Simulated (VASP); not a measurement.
The system is SnS.

```xyz
8
Lattice="3.9592 0.0000 0.0000 0.0000 4.3073 0.0000 0.0000 0.0000 11.1215" Properties=species:S:1:pos:R:3 pbc="T T T"
Sn    0.9898    0.4953    1.3123
Sn    0.9898    1.6583    6.8731
Sn    2.9694    3.8120    9.8092
Sn    2.9694    2.6490    4.2484
S     2.9694    2.2484    1.6682
S     2.9694    4.2126    7.2290
S     0.9898    2.0589    9.4533
S     0.9898    0.0948    3.8925
```

Base run:

```yaml
Program: VASP 6.6.1
Functional: r2SCAN
Potentials_or_basis: VASP PAW PBE potentials, release 64 (Sn_d, S)
Cutoff: 550 eV
k_mesh: 5 × 4 × 2
Occupations: gaussian, width 0.2956 eV
Spin: no spin polarisation
```

Its results: band gap on the k mesh 0.97 eV (least direct gap 1.59 eV); pressure 1.9 GPa; largest force 0.141 eV/Å.

The run is repeated on the same cell with these changes: functional from r2SCAN to revPBE; cutoff from 550 eV to 500 eV. What comes out?

Band gap on the k mesh 0.87 eV (least direct gap 1.40 eV); pressure 4.4 GPa; largest force 0.195 eV/Å.

Caveats: so wide a smearing shifts energies and pressures; the PAW data sets were made with another functional, which shifts forces and pressure a little; spin-orbit coupling is left out, which moves the levels of the heavy elements; the cell stands under pressure (at least some runs).

A k mesh can miss the band edges.

Wall times with 8 atoms in the input: revPBE single point, 4.7 min; r2SCAN single point, 17 min. They ran on one MPI rank of AMD EPYC 9755. Launch command: `mpirun -np 1 vasp_std > vasp.out`. Each time covers all that its run computed. The hosts were shared, so the times are rough.
